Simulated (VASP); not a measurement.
# Ti2C (P4/mmm) in VASP: relaxation of cell and atoms with PBE

Aim: the relaxation of cell and atoms of Ti2C with PBE.

Everything below comes from runs of VASP 6.6.1. Logs are shortened: lines on timing, memory, paths and dates and some standing lists are left out, and cuts for length are marked.

## (1) The cell of the first run

The structure is tetragonal, space group P4/mmm (No. 123). The conventional cell has a = 3.061 Å, b = 3.061 Å, c = 4.190 Å, α = 90.00°, β = 90.00°, γ = 90.00°. Within 2.8 Å of Ti (site symmetry 4/mmm) lie 2 C at 2.09 Å. Ti (site symmetry 4/mmm) has 4 C at 2.16 Å within 2.9 Å. Within 2.8 Å of C (site symmetry 4/mmm) lie 6 Ti at 2.09 to 2.16 Å.

## (2) Relaxation of cell and atoms, PBE

Input file INCAR:

```
SYSTEM = Ti2C
PREC = Accurate ; ENCUT = 600
EDIFF = 1E-6 ; ISMEAR = 0
SIGMA = 0.1 ; LREAL = .False.
LASPH = .True. ; NELM = 100
ALGO = Normal ; ISIF = 3
LWAVE = .False. ; LCHARG = .False.
GGA = PE ; IBRION = 2
NSW = 100 ; EDIFFG = -0.01
```

Input file KPOINTS:

```
Automatic mesh
0
Gamma
  16 16 12
  0 0 0
```

Input file POSCAR:

```
Ti2C
1.0
    3.0605341952      0.0000000000      0.0000000000
    0.0000000000      3.0605341952      0.0000000000
    0.0000000000      0.0000000000      4.1896459359
Ti C
2 1
Direct
    0.0000000000      0.0000000000      0.0000000000
    0.5000000000      0.5000000000      0.5000000000
    0.0000000000      0.0000000000      0.5000000000
```

Potentials or basis: VASP PAW PBE potentials, release 64 (Ti_sv, C).

Launch:

```bash
cat potpaw_PBE.64/Ti_sv/POTCAR potpaw_PBE.64/C/POTCAR > POTCAR
mpirun -np 1 vasp_std > vasp.out
```

OUTCAR:

```text
SYSTEM = Ti2C
   PREC = Accurate
   ENCUT = 600
   EDIFF = 1E-6
   ISMEAR = 0
   LREAL = .False.
   LASPH = .True.
   NELM = 100
   ISIF = 3
   GGA = PE
   IBRION = 2
   NSW = 100
   EDIFFG = -0.01

 ion  position               nearest neighbor table
   1  0.000  0.000  0.000-   3 2.09   3 2.09
   2  0.500  0.500  0.500-   3 2.16   3 2.16   3 2.16   3 2.16
   3  0.000  0.000  0.500-   1 2.09   1 2.09   2 2.16   2 2.16   2 2.16   2 2.16

  LATTYP: Found a simple tetragonal cell.
 ALAT       =     3.0605341952
 C/A-ratio  =     1.3689263601

  Lattice vectors:

 A1 = (   3.0605341952,   0.0000000000,   0.0000000000)
 A2 = (   0.0000000000,   3.0605341952,   0.0000000000)
 A3 = (   0.0000000000,   0.0000000000,   4.1896459359)

Analysis of symmetry for initial positions (statically):
=====================================================================
 Subroutine PRICEL returns:
 Original cell was already a primitive cell.

 Routine SETGRP: Setting up the symmetry group for a
 simple tetragonal supercell.

 Subroutine GETGRP returns: Found 16 space group operations
 (whereof 16 operations were pure point group operations)
 out of a pool of 16 trial point group operations.

The static configuration has the point symmetry D_4h.

Analysis of symmetry for dynamics (positions and initial velocities):
=====================================================================
 Subroutine PRICEL returns:
 Original cell was already a primitive cell.

 Routine SETGRP: Setting up the symmetry group for a
 simple tetragonal supercell.

 Subroutine GETGRP returns: Found 16 space group operations
 (whereof 16 operations were pure point group operations)
 out of a pool of 16 trial point group operations.

The dynamic configuration has the point symmetry D_4h.

 Subroutine INISYM returns: Found 16 space group operations
 (whereof 16 operations are pure point group operations),
 and found     1 'primitive' translations

----------------------------------------------------------------------------------------

                                     Primitive cell

  volume of cell :      39.2439

  direct lattice vectors                    reciprocal lattice vectors
     3.060534195  0.000000000  0.000000000     0.326740345  0.000000000  0.000000000
     0.000000000  3.060534195  0.000000000     0.000000000  0.326740345  0.000000000
     0.000000000  0.000000000  4.189645936     0.000000000  0.000000000  0.238683654

  length of vectors
     3.060534195  3.060534195  4.189645936     0.326740345  0.326740345  0.238683654

  position of ions in fractional coordinates (direct lattice)
     0.000000000  0.000000000  0.000000000
     0.500000000  0.500000000  0.500000000
     0.000000000  0.000000000  0.500000000

  ion indices of the primitive-cell ions
   primitive index   ion index
                 1           1
                 2           2
                 3           3

----------------------------------------------------------------------------------------

 KPOINTS: Automatic mesh

Automatic generation of k-mesh.
 Grid dimensions read from file:
 generate k-points for:   16   16   12

 Generating k-lattice:

  Cartesian coordinates                     Fractional coordinates (reciprocal lattice)
     0.020421272  0.000000000  0.000000000     0.062500000  0.000000000  0.000000000
     0.000000000  0.020421272  0.000000000     0.000000000  0.062500000  0.000000000
     0.000000000  0.000000000  0.019890304     0.000000000  0.000000000  0.083333333

  Length of vectors
     0.020421272  0.020421272  0.019890304

  Shift w.r.t. Gamma in fractional coordinates (k-lattice)
     0.000000000  0.000000000  0.000000000

 Subroutine IBZKPT returns following result:
 ===========================================

 Found    315 irreducible k-points:

 Following reciprocal coordinates:
            Coordinates               Weight
  0.000000  0.000000  0.000000      1.000000
  0.062500  0.000000  0.000000      4.000000
  0.125000  0.000000  0.000000      4.000000
  0.187500  0.000000  0.000000      4.000000
  0.250000  0.000000  0.000000      4.000000
  0.312500  0.000000  0.000000      4.000000
[... 16 lines left out ...]
  0.437500  0.125000  0.000000      8.000000
  0.500000  0.125000  0.000000      4.000000
 [... further k-points ...]
   k-points           NKPTS =    315   k-points in BZ     NKDIM =    315   number of bands    NBANDS=     18
   number of dos      NEDOS =    301   number of ions     NIONS =      3
   total plane-waves  NPLWV =  20736
   dimension x,y,z NGX =    24 NGY =   24 NGZ =   36
   dimension x,y,z NGXF=    48 NGYF=   48 NGZF=   72
   ions per type =               2   1
   NGX,Y,Z   is equivalent  to a cutoff of  13.04, 13.04, 14.28 a.u.
   NGXF,Y,Z  is equivalent  to a cutoff of  26.07, 26.07, 28.57 a.u.
 SYSTEM =  Ti2C
   PREC   = accura    normal or accurate (medium, high low for compatibility)
   ISTART =      0    job   : 0-new  1-cont  2-samecut
   ICHARG =      2    charge: 1-file 2-atom 10-const
   ISPIN  =      1    spin polarized calculation?
   LNONCOLLINEAR =      F non collinear calculations
   LSORBIT =      F    spin-orbit coupling
   LASPH  =      T    aspherical Exc in radial PAW
   ENCUT  =  600.0 eV  44.10 Ry    6.64 a.u.   6.11  6.11  8.37*2*pi/ulx,y,z
   NELM   =    100;   NELMIN=  2; NELMDL= -5     # of ELM steps
   EDIFF  = 0.1E-05   stopping-criterion for ELM
   LREAL  =      F    real-space projection
   EDIFFG = -.1E-01   stopping-criterion for IOM
   NSW    =    100    number of steps for IOM
   IBRION =      2    ionic relax: 0-MD 1-quasi-New 2-CG
   NFREE  =      1    steps in history (QN), initial steepest desc. (CG)
   ISIF   =      3    stress and relaxation
   ISYM   =      2    0-nonsym 1-usesym 2-fastsym
   POTIM  = 0.5000    time-step for ionic-motion
   TEBEG  =    0.0;   TEEND  =   0.0 temperature during run
   PSTRESS=    0.0 pullay stress
   NELECT =      28.0000    total number of electrons
   NUPDOWN=      -1.0000    fix difference up-down
   EMIN   =  10.00;   EMAX   =-10.00  energy-range for DOS
   EFERMI =   0.00;   METHOD = LEGACY
   ISMEAR =     0;   SIGMA  =   0.10  broadening in eV -4-tet -1-fermi 0-gaus
   EFERMI_NEDOS =   21; number of points for ismear=-14 and -15
   IALGO  =     38    algorithm
   IMIX   =      4    mixing-type and parameters
     AMIX     =   0.40;   BMIX     =  1.00
     AMIX_MAG =   1.60;   BMIX_MAG =  1.00
  volume/ion in A,a.u.               =      13.08        88.28
  Fermi-wavevector in a.u.,A,eV,Ry     =   1.462863  2.764410 29.116024  2.139967
  Thomas-Fermi vector in A             =   2.579026
   LORBIT       =      0    0 simple, 1 ext, 2 COOP (PROOUT), +10 PAW based schemes
   GGA     = PE    functional components
   LHFCALC =     F    Hartree Fock is set to
   AEXX    =    0.0000 exact exchange contribution
   IVDW    =     0    specifies the selected vdW correction
   LEPSILON=     F    determine dielectric tensor
   LRPA    =     F    only Hartree local field effects (RPA)
 conjugate gradient relaxation of ions
 non-spin polarized calculation
 Gauss-broadening in eV      SIGMA  =   0.10
  energy-cutoff  :      600.00
  volume of cell :       39.24
 maximum number of plane-waves:      1344
   NGX = 13   NGY = 13   NGZ = 17

--------------------------------------- Ionic step        1  -------------------------------------------

 number of electron      28.0000012 magnetization

 Free energy of the ion-electron system (eV)
  ---------------------------------------------------
  ext. energy  EPLUGINS =         0.00000000
  ---------------------------------------------------
  free energy    TOTEN  =       -26.42524875 eV

  energy without entropy =      -26.41238773  energy(sigma->0) =      -26.41881824

------------------------ aborting loop because EDIFF is reached ----------------------------------------

  FORCE on cell =-STRESS in cart. coord.  units (eV):
  Direction    XX          YY          ZZ          XY          YZ          ZX
  --------------------------------------------------------------------------------------
  -------------------------------------------------------------------------------------
  Total       -0.0807876     -0.0807876      0.1845502      0.0000000      0.0000000      0.0000000
  in kB       -3.2982499     -3.2982499      7.5344800      0.0000000      0.0000000      0.0000000
  external PRESSURE =       0.3126601 kB  Pullay stress =       0.0000000 kB
[... 59 lines left out ...]
  energy  without entropy=      -26.4125720328  energy(sigma->0) =      -26.41900546

--------------------------------------- Ionic step        3  -------------------------------------------

 number of electron      28.0000011 magnetization

 Free energy of the ion-electron system (eV)
  ---------------------------------------------------
  ext. energy  EPLUGINS =         0.00000000
  ---------------------------------------------------
  free energy    TOTEN  =       -26.42544923 eV

  energy without entropy =      -26.41258354  energy(sigma->0) =      -26.41901639

 E-fermi :   8.3671     XC(G=0): -11.9071

 val. band max:        8.3669714678   @ k =   0.3125   0.0625   0.0000
 cond. band min:       8.3692650971   @ k =   0.3125   0.0000   0.5000
 fundamental gap:      0.0022936292
 Fermi energy:         8.3671184766

 k-point     1 :       0.0000    0.0000    0.0000
  band No.  band energies     occupation
      1     -48.2866      2.00000
      2     -48.1631      2.00000
      3     -24.7217      2.00000
      4     -24.4708      2.00000
      5     -24.4708      2.00000
      6     -24.2786      2.00000
[... 10 lines left out ...]
     17       9.3368      0.00000
     18      10.2032      0.00000
[... 466 lines left out ...]
      2     -48.1731      2.00000
      3     -24.6653      2.00000
      4     -24.5928      2.00000
      5     -24.5053      2.00000
      6     -24.4194      2.00000
[... 10 lines left out ...]
     17      10.2718      0.00000
     18      10.8261      0.00000

 [... further k-points ...]

------------------------ aborting loop because EDIFF is reached ----------------------------------------

  FORCE on cell =-STRESS in cart. coord.  units (eV):
  Direction    XX          YY          ZZ          XY          YZ          ZX
  --------------------------------------------------------------------------------------
  -------------------------------------------------------------------------------------
  Total       -0.0254811     -0.0254811      0.0134761      0.0000000     -0.0000000     -0.0000000
  in kB       -1.0400412     -1.0400412      0.5500416      0.0000000     -0.0000000     -0.0000000
  external PRESSURE =      -0.5100136 kB  Pullay stress =       0.0000000 kB
[... 18 lines left out ...]
  FREE ENERGIE OF THE ION-ELECTRON SYSTEM (eV)
  ---------------------------------------------------
  free  energy   TOTEN  =       -26.4254492316 eV

  energy  without entropy=      -26.4125835425  energy(sigma->0) =      -26.41901639

 reached required accuracy - stopping structural energy minimisation
```

It took 5.5 min on 1 thread of Intel Xeon Platinum 8259CL at 2.50GHz (Skylake/Cascade Lake), shared host; peak memory 0.37 GiB.

Results:

```
Free energy                            : -26.4254 eV
Relaxed volume                         : 13.08 Å³/atom
Relaxed cell                           : a = 3.058 Å, b = 3.058 Å, c = 4.198 Å, α = 90.00°, β = 90.00°, γ = 90.00°
Space group after relaxing (to 0.05 Å) : P4/mmm (No. 123)
Energy gained by relaxing              : 0.1 meV/atom
Ionic steps                            : 3
Pressure after relaxing                : -0.1 GPa
Band gap on the k mesh                 : zero (band 14 reaches 8.92 eV, above the bottom of band 15 at 7.38 eV)
```

The path:
```tsv
step	energy change (eV)	largest force (eV/Å)	pressure (GPa)	volume (Å³)
1	0.0000	0.0000	0.03	39.24
2	-0.0002	0.0000	-0.06	39.26
3	-0.0002	0.0000	-0.05	39.25
```

Final structure:
```
Ti C
1.0
     3.05788    0.00000    0.00000
     0.00000    3.05788    0.00000
     0.00000    0.00000    4.19795
Ti C
2 1
Direct
  0.00000 0.00000 0.00000
  0.50000 0.50000 0.50000
  0.00000 0.00000 0.50000
```
